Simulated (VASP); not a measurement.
# MgMoH4 (P4/mmm) in VASP: single point with PBE

Aim: the single point of MgMoH4 with PBE.

Program: VASP 6.6.1. These are calculated values, not measurements. Logs are shortened: lines on timing, memory, paths and dates and some standing lists are left out, and cuts for length are marked.

**1. The cell of the first run**

The structure is tetragonal, space group P4/mmm (No. 123). The conventional cell has a = 3.180 Å, b = 3.180 Å, c = 4.544 Å, α = 90.00°, β = 90.00°, γ = 90.00°. Mg (site symmetry 4/mmm) has 8 H at 2.02 Å within 2.7 Å. Within 2.5 Å of H (site symmetry 2mm) lie 2 Mo at 1.89 Å and 2 Mg at 2.02 Å and 6 H at 2.05 to 2.50 Å. Mo (site symmetry 4/mmm) has 8 H at 1.89 Å within 2.5 Å.

**2. Single point, PBE**

Input file POSCAR:

```
MgMoH4
1.0
    3.1795292047      0.0000000000      0.0000000000
    0.0000000000      3.1795292047      0.0000000000
    0.0000000000      0.0000000000      4.5444110608
Mg H Mo
1 4 1
Direct
    0.5000000000      0.5000000000      0.5000000000
    0.5000000000      0.0000000000      0.2250372449
    0.0000000000      0.5000000000      0.7749627551
    0.5000000000      0.0000000000      0.7749627551
    0.0000000000      0.5000000000      0.2250372449
    0.0000000000      0.0000000000      0.0000000000
```

Input file INCAR.step1:

```
  PREC = Accurate
  ENCUT = 520
  EDIFF = 1E-6
  ISMEAR = 0
  SIGMA = 0.1
  LREAL = False
  LASPH = True
  NELM = 100
  ALGO = Normal
  ISIF = 2
  LWAVE = False
  LCHARG = True
  LMAXMIX = 4
  GGA = PE
  NBANDS = 19
```

Input file KPOINTS.step1:

```
Automatic mesh
0
Gamma
  12 12 8
```

Input file INCAR.step2:

```
  PREC = Accurate
  ENCUT = 520
  EDIFF = 1E-6
  ISMEAR = -5
  SIGMA = 0.1
  LREAL = False
  LASPH = True
  NELM = 100
  ALGO = Normal
  ISIF = 2
  LWAVE = False
  LCHARG = False
  LMAXMIX = 4
  GGA = PE
  LORBIT = 11
  NBANDS = 19
  NEDOS = 1001
  ICHARG = 11
```

Input file KPOINTS.step2:

```
Automatic mesh
0
Gamma
  18 18 12
```

Potentials or basis: VASP PAW PBE potentials, release 64 (Mg, H, Mo_sv).

Launch:

```
$ cat potpaw_PBE.64/Mg/POTCAR potpaw_PBE.64/H/POTCAR potpaw_PBE.64/Mo_sv/POTCAR > POTCAR
$ cp INCAR.step1 INCAR
$ cp KPOINTS.step1 KPOINTS
$ mpirun -np 1 vasp_std > vasp.out
$ cp INCAR.step2 INCAR
$ cp KPOINTS.step2 KPOINTS
$ mpirun -np 1 vasp_std > vasp.out
```

OUTCAR:

```text
PREC = Accurate
   ENCUT = 520
   EDIFF = 1E-6
   ISMEAR = -5
   LREAL = False
   LASPH = True
   NELM = 100
   ISIF = 2
   GGA = PE
   LORBIT = 11
   ICHARG = 11

 ion  position               nearest neighbor table
   1  0.500  0.500  0.500-   2 2.02   3 2.02   4 2.02   5 2.02   2 2.02   4 2.02   3 2.02   5 2.02
                             6 3.20   6 3.20   6 3.20   6 3.20   6 3.20   6 3.20   6 3.20   6 3.20
   2  0.500  0.000  0.225-   6 1.89   6 1.89   1 2.02   1 2.02
   3  0.000  0.500  0.775-   6 1.89   6 1.89   1 2.02   1 2.02
   4  0.500  0.000  0.775-   6 1.89   6 1.89   1 2.02   1 2.02
   5  0.000  0.500  0.225-   6 1.89   6 1.89   1 2.02   1 2.02
   6  0.000  0.000  0.000-   2 1.89   3 1.89   4 1.89   5 1.89   3 1.89   5 1.89   2 1.89   4 1.89
                             1 3.20   1 3.20   1 3.20   1 3.20   1 3.20   1 3.20   1 3.20   1 3.20

  LATTYP: Found a simple tetragonal cell.
 ALAT       =     3.1795292047
 C/A-ratio  =     1.4292716840

  Lattice vectors:

 A1 = (   3.1795292047,   0.0000000000,   0.0000000000)
 A2 = (   0.0000000000,   3.1795292047,   0.0000000000)
 A3 = (   0.0000000000,   0.0000000000,   4.5444110608)

Analysis of symmetry for initial positions (statically):
=====================================================================
 Subroutine PRICEL returns:
 Original cell was already a primitive cell.

 Routine SETGRP: Setting up the symmetry group for a
 simple tetragonal supercell.

 Subroutine GETGRP returns: Found 16 space group operations
 (whereof 16 operations were pure point group operations)
 out of a pool of 16 trial point group operations.

The static configuration has the point symmetry D_4h.

Analysis of symmetry for dynamics (positions and initial velocities):
=====================================================================
 Subroutine PRICEL returns:
 Original cell was already a primitive cell.

 Routine SETGRP: Setting up the symmetry group for a
 simple tetragonal supercell.

 Subroutine GETGRP returns: Found 16 space group operations
 (whereof 16 operations were pure point group operations)
 out of a pool of 16 trial point group operations.

The dynamic configuration has the point symmetry D_4h.

 Subroutine INISYM returns: Found 16 space group operations
 (whereof 16 operations are pure point group operations),
 and found     1 'primitive' translations

----------------------------------------------------------------------------------------

                                     Primitive cell

  volume of cell :      45.9413

  direct lattice vectors                    reciprocal lattice vectors
     3.179529205  0.000000000  0.000000000     0.314511972  0.000000000  0.000000000
     0.000000000  3.179529205  0.000000000     0.000000000  0.314511972  0.000000000
     0.000000000  0.000000000  4.544411061     0.000000000  0.000000000  0.220050516

  length of vectors
     3.179529205  3.179529205  4.544411061     0.314511972  0.314511972  0.220050516

  position of ions in fractional coordinates (direct lattice)
     0.500000000  0.500000000  0.500000000
     0.500000000  0.000000000  0.225037245
     0.000000000  0.500000000  0.774962755
     0.500000000  0.000000000  0.774962755
     0.000000000  0.500000000  0.225037245
     0.000000000  0.000000000  0.000000000

  ion indices of the primitive-cell ions
   primitive index   ion index
                 1           1
                 2           2
                 3           3
                 4           4
                 5           5
                 6           6

----------------------------------------------------------------------------------------

 KPOINTS: Automatic mesh

Automatic generation of k-mesh.
 Grid dimensions read from file:
 generate k-points for:   18   18   12

 Generating k-lattice:

  Cartesian coordinates                     Fractional coordinates (reciprocal lattice)
     0.017472887  0.000000000  0.000000000     0.055555556  0.000000000  0.000000000
     0.000000000  0.017472887  0.000000000     0.000000000  0.055555556  0.000000000
     0.000000000  0.000000000  0.018337543     0.000000000  0.000000000  0.083333333

  Length of vectors
     0.017472887  0.017472887  0.018337543

  Shift w.r.t. Gamma in fractional coordinates (k-lattice)
     0.000000000  0.000000000  0.000000000

 TETIRR: Found   5832 inequivalent tetrahedra from    23328

 Subroutine IBZKPT returns following result:
 ===========================================

 Found    385 irreducible k-points:

 Following reciprocal coordinates:
            Coordinates               Weight
  0.000000  0.000000  0.000000      1.000000
  0.055556  0.000000  0.000000      4.000000
  0.111111  0.000000  0.000000      4.000000
  0.166667  0.000000  0.000000      4.000000
  0.222222  0.000000  0.000000      4.000000
  0.277778  0.000000  0.000000      4.000000
[... 16 lines left out ...]
  0.277778  0.111111  0.000000      8.000000
  0.333333  0.111111  0.000000      8.000000
 [... further k-points ...]
   k-points           NKPTS =    385   k-points in BZ     NKDIM =    385   number of bands    NBANDS=     19
   number of dos      NEDOS =   1001   number of ions     NIONS =      6
   total plane-waves  NPLWV =  20736
   dimension x,y,z NGX =    24 NGY =   24 NGZ =   36
   dimension x,y,z NGXF=    48 NGYF=   48 NGZF=   72
   ions per type =               1   4   1
   NGX,Y,Z   is equivalent  to a cutoff of  12.55, 12.55, 13.17 a.u.
   NGXF,Y,Z  is equivalent  to a cutoff of  25.10, 25.10, 26.34 a.u.
 SYSTEM =  unknown system
   PREC   = accura    normal or accurate (medium, high low for compatibility)
   ISTART =      0    job   : 0-new  1-cont  2-samecut
   ICHARG =     11    charge: 1-file 2-atom 10-const
   ISPIN  =      1    spin polarized calculation?
   LNONCOLLINEAR =      F non collinear calculations
   LSORBIT =      F    spin-orbit coupling
   LASPH  =      T    aspherical Exc in radial PAW
   ENCUT  =  520.0 eV  38.22 Ry    6.18 a.u.   5.91  5.91  8.45*2*pi/ulx,y,z
   NELM   =    100;   NELMIN=  2; NELMDL=  0     # of ELM steps
   EDIFF  = 0.1E-05   stopping-criterion for ELM
   LREAL  =      F    real-space projection
   EDIFFG = 0.1E-04   stopping-criterion for IOM
   NSW    =      0    number of steps for IOM
   IBRION =     -1    ionic relax: 0-MD 1-quasi-New 2-CG
   NFREE  =      0    steps in history (QN), initial steepest desc. (CG)
   ISIF   =      2    stress and relaxation
   ISYM   =      2    0-nonsym 1-usesym 2-fastsym
   POTIM  = 0.5000    time-step for ionic-motion
   TEBEG  =    0.0;   TEEND  =   0.0 temperature during run
   PSTRESS=    0.0 pullay stress
   NELECT =      20.0000    total number of electrons
   NUPDOWN=      -1.0000    fix difference up-down
   EMIN   =  10.00;   EMAX   =-10.00  energy-range for DOS
   EFERMI =   0.00;   METHOD = LEGACY
   ISMEAR =    -5;   SIGMA  =   0.10  broadening in eV -4-tet -1-fermi 0-gaus
   EFERMI_NEDOS =   21; number of points for ismear=-14 and -15
   IALGO  =     38    algorithm
   IMIX   =      4    mixing-type and parameters
     AMIX     =   0.40;   BMIX     =  1.00
     AMIX_MAG =   1.60;   BMIX_MAG =  1.00
  volume/ion in A,a.u.               =       7.66        51.67
  Fermi-wavevector in a.u.,A,eV,Ry     =   1.240748  2.344675 20.945581  1.539457
  Thomas-Fermi vector in A             =   2.375176
   LORBIT       =     11    0 simple, 1 ext, 2 COOP (PROOUT), +10 PAW based schemes
   GGA     = PE    functional components
   LHFCALC =     F    Hartree Fock is set to
   AEXX    =    0.0000 exact exchange contribution
   IVDW    =     0    specifies the selected vdW correction
   LEPSILON=     F    determine dielectric tensor
   LRPA    =     F    only Hartree local field effects (RPA)
 non-spin polarized calculation
 Fermi weights with tetrahedron method with Bloechl corrections
  energy-cutoff  :      520.00
  volume of cell :       45.94
 maximum number of plane-waves:      1272
 NGX is ok and might be reduce to    24

 number of electron      20.0000001 magnetization

 Free energy of the ion-electron system (eV)
  ---------------------------------------------------
  ext. energy  EPLUGINS =         0.00000000
  ---------------------------------------------------
  free energy    TOTEN  =       -26.17373496 eV

  energy without entropy =      -26.17373496  energy(sigma->0) =      -26.17373496

 E-fermi :   6.5001     XC(G=0): -10.9118

 val. band max:        6.5569582460   @ k =   0.1667   0.1667   0.3333
 cond. band min:       6.2038803967   @ k =   0.0000   0.0000   0.1667
 fundamental gap:     -0.3530778493
 Fermi energy:         6.5000877235

 k-point     1 :       0.0000    0.0000    0.0000
  band No.  band energies     occupation
      1     -54.4816      2.00000
      2     -28.5477      2.00000
      3     -28.5382      2.00000
      4     -28.5382      2.00000
      5      -4.4365      2.00000
      6      -0.0226      2.00000
[... 11 lines left out ...]
     18      20.3824      0.00000
     19      20.7713      0.00000

 k-point     2 :       0.0556    0.0000    0.0000
  band No.  band energies     occupation
      1     -54.4809      2.00000
      2     -28.5471      2.00000
      3     -28.5464      2.00000
      4     -28.5376      2.00000
      5      -4.3870      2.00000
      6      -0.0069      2.00000
[... 476 lines left out ...]
 k-point    24 :       0.3333    0.1111    0.0000
  band No.  band energies     occupation
      1     -54.4635      2.00000
      2     -28.7528      2.00000
      3     -28.5568      2.00000
      4     -28.5115      2.00000
      5      -2.6679      2.00000
      6       0.0823      2.00000
[... 11 lines left out ...]
     18      15.7938      0.00000
     19      17.5862      0.00000

 [... further k-points ...]

------------------------ aborting loop because EDIFF is reached ----------------------------------------

  FORCE on cell =-STRESS in cart. coord.  units (eV):
  Direction    XX          YY          ZZ          XY          YZ          ZX
  --------------------------------------------------------------------------------------
  -------------------------------------------------------------------------------------
  Total       -0.1260414     -0.1260414      0.0495443      0.0000000      0.0000000      0.0000000
  in kB       -4.3956256     -4.3956256      1.7278289      0.0000000      0.0000000      0.0000000
  external PRESSURE =      -2.3544741 kB  Pullay stress =       0.0000000 kB

 VOLUME and BASIS-vectors are now :
 -----------------------------------------------------------------------------
  energy-cutoff  :      520.00
  volume of cell :       45.94
      direct lattice vectors                 reciprocal lattice vectors
     3.179529205  0.000000000  0.000000000     0.314511972  0.000000000  0.000000000
     0.000000000  3.179529205  0.000000000     0.000000000  0.314511972  0.000000000
     0.000000000  0.000000000  4.544411061     0.000000000  0.000000000  0.220050516

 POSITION                                       TOTAL-FORCE (eV/Angst)
 -----------------------------------------------------------------------------------
      1.58976      1.58976      2.27221         0.000000      0.000000     -0.000000
      1.58976      0.00000      1.02266        -0.000000      0.000000      0.005139
      0.00000      1.58976      3.52175         0.000000     -0.000000     -0.005139
      1.58976      0.00000      3.52175         0.000000      0.000000     -0.005139
      0.00000      1.58976      1.02266         0.000000     -0.000000      0.005139
      0.00000      0.00000      0.00000         0.000000      0.000000     -0.000000
 -----------------------------------------------------------------------------------
    total drift:                                0.000000      0.000000      0.000000

  FREE ENERGIE OF THE ION-ELECTRON SYSTEM (eV)
  ---------------------------------------------------
  free  energy   TOTEN  =       -26.1737349602 eV

  energy  without entropy=      -26.1737349602  energy(sigma->0) =      -26.17373496

 total charge

# of ion       s       p       d       tot
------------------------------------------
    1        0.132   0.152   0.051   0.334
    2        0.568   0.019   0.000   0.587
    3        0.568   0.019   0.000   0.587
    4        0.568   0.019   0.000   0.587
    5        0.568   0.019   0.000   0.587
    6        2.246   6.167   4.072  12.484
--------------------------------------------------
tot          4.652   6.394   4.123  15.168
```

Wall time 2 min (1 thread of Intel Xeon Platinum 8488C (Sapphire Rapids), shared host); peak memory 0.44 GiB.

Results:

```
Valence electrons inside the program's atomic spheres : Mg 0.33; H 0.59; Mo 12.48
```
